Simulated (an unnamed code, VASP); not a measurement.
**One calculation of MgO, two programs**

Contents of INCAR:

```
SYSTEM = MgO
PREC     = Accurate       ! precision mode
ENCUT    = 840            ! plane-wave cutoff, eV
EDIFF    = 1E-6           ! SCF threshold, eV
ISMEAR   = -1             ! smearing method
SIGMA    = 0.2            ! smearing width, eV
LREAL    = .False.        ! projectors in reciprocal space
LASPH    = .True.         ! aspherical terms in the spheres
NELM     = 120            ! most SCF steps
ALGO     = Normal         ! electronic algorithm
ISIF     = 2              ! what is computed and relaxed
LWAVE    = .False.        ! write WAVECAR
LCHARG   = .True.         ! write CHGCAR
GGA      = PE             ! functional
LELF     = .True.         ! ELF
LVHAR    = .True.       
NBANDS   = 24             ! bands
GGA_COMPAT= .False.
```

The input KPOINTS:

```
Automatic mesh
0
Gamma
  9 9 4
  0 0 0
```

File POSCAR:

```
MgO
1.0
    2.9230552965      0.0000000000      0.0000000000
   -1.4615276482      2.5314401434      0.0000000000
    0.0000000000      0.0000000000      5.0921016473
Mg O
2 2
Direct
    0.0000000000      0.0000000000      0.0000000000
    0.0000000000      0.0000000000      0.5000000000
    0.3333333333      0.6666666667      0.2500000000
    0.6666666667      0.3333333333      0.7500000000
```

Input for the unnamed code:

```yaml
crystal:
  lattice:
    - [2.9230552965, 0.0, 0.0]
    - [-1.4615276482, 2.5314401434, 0.0]
    - [0.0, 0.0, 5.0921016473]
  atoms:
    - { symbol: Mg, position: [0.0, 0.0, 0.0] }
    - { symbol: Mg, position: [0.0, 0.0, 0.5] }
    - { symbol: O, position: [0.3333333333, 0.6666666667, 0.25] }
    - { symbol: O, position: [0.6666666667, 0.3333333333, 0.75] }
kpoints:
  mp_grid: { grid: [9, 9, 4] }
hamiltonian:
  xc: pbe
scf:
  occupations: { method: fermi_dirac, width: 0.2 }
  n_extra_bands: 5
output:
  forces: true
  stress: true
  eigenvalues: true
```

Alike in both runs: task single point; functional PBE; k mesh 9 × 9 × 4; occupations fermi-dirac, width 0.2 eV; no spin polarisation.

|  | VASP | unnamed code |
| --- | --- | --- |
| version | VASP 6.6.1 | unnamed code |
| potentials or method | VASP PAW PBE potentials, release 64 (Mg_sv, O) | plane waves |
| plane-wave cutoff (eV) | 840 | 420 |
| valence electrons in the cell | 32 | 32 |

```csv
,VASP,unnamed code,unnamed code less VASP
pressure (GPa),5.7,5.7,-0.09
"traceless stress, the component that is largest in VASP (GPa)",0.63,0.58,-0.048
```

Run times:

- unnamed code: 0.52 s of wall time on 4 threads of an Arm Neoverse V1, started by `dft run input.yaml --threads 4 --pin off --max-ram 3686MiB --backend cpu --events-out ev --progress --plain --runs-dir out`.

Each time is that of a single run on a host shared with other jobs, which can slow it. A time includes anything else that the run computed. The unnamed code was a development build.
